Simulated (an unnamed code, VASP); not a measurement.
One calculation of CrTeS, two programs

The input INCAR:

```
ALGO = Normal ; DIPOL = 0.5 0.5 0.295
EDIFF = 1E-6 ; ENCUT = 400
GGA = PE ; GGA_COMPAT = F
IDIPOL = 3 ; ISIF = 2
ISMEAR = -1 ; LASPH = T
LCHARG = F ; LDIPOL = T
LREAL = F ; LWAVE = F
NBANDS = 19 ; NELM = 120
NELMDL = -8 ; PREC = Accurate
SIGMA = 0.001
```

Contents of KPOINTS:

```
k-points
0
Gamma
  6 6 1
```

Contents of POSCAR:

```
CrTeS
1.0
    3.2722999743      0.0000000000      0.0000000000
   -1.6361499871      2.8338949066      0.0000000000
    0.0000000000      0.0000000000     30.5502276784
Cr S Te
1 1 1
Direct
    0.3333333333      0.6666666667      0.2994642505
    0.6666666667      0.3333333333      0.3435830365
    0.6666666667      0.3333333333      0.2407431804
```

Input for the unnamed code:

```yaml
crystal:
  lattice:
    - [3.2722999743, 0.0, 0.0]
    - [-1.6361499871, 2.8338949066, 0.0]
    - [0.0, 0.0, 30.5502276784]
  atoms:
    - { symbol: Cr, position: [0.3333333333, 0.6666666667, 0.2994642505] }
    - { symbol: S, position: [0.6666666667, 0.3333333333, 0.3435830365] }
    - { symbol: Te, position: [0.6666666667, 0.3333333333, 0.2407431804] }
  periodic: [true, true, false]
kpoints:
  mp_grid: { grid: [6, 6, 1] }
hamiltonian:
  xc: pbe
scf:
  occupations: { method: fermi_dirac, width: 0.001 }
  n_extra_bands: 4
output:
  forces: true
  stress: true
  eigenvalues: true
```

Alike in both runs: task single point; functional PBE; k mesh 6 × 6 × 1; occupations fermi-dirac, width 0.001 eV; no spin polarisation.

|  | VASP | unnamed code |
| --- | --- | --- |
| version | VASP 6.6.1 | unnamed code |
| potentials or method | VASP PAW PBE potentials, release 64 (Cr_pv, S, Te) | plane waves |
| plane-wave cutoff (eV) | 400 | 420 |
| valence electrons in the cell | 24 | 36 |

|  | VASP | unnamed code | unnamed code less VASP |
| --- | --- | --- | --- |
| gap on the k mesh at the Fermi level (eV) | 0.22 | 0.21 | -0.003 |
| rms of the force components (eV/Å) | 0.114 | 0.118 | +0.0047 |

Atom by atom the forces differ by 0.007 eV/Å (rms over components). VASP's potentials hold 24 valence electrons a cell and the unnamed code's 36, so a difference there can come from the potentials and not from the codes.

Neither program's run includes spin-orbit coupling.

Run times:

|  | unnamed code | VASP |
| --- | --- | --- |
| wall time | 2.4 s | not given |
| run on | 4 threads | 1 core |
| processor | Arm Neoverse V1 | Intel Xeon 8481C |
| launch command | `dft run input.yaml --threads 4 --pin off --max-ram 4608MiB --backend cpu --events-out ev --progress --plain --runs-dir out` | `mpirun -np 1 vasp_std > vasp.out` |

Each time is that of a single run on a shared host, so it is rough. A run may also have computed things that aren't shown. The unnamed code was a development build. These times show the scale of the cost.
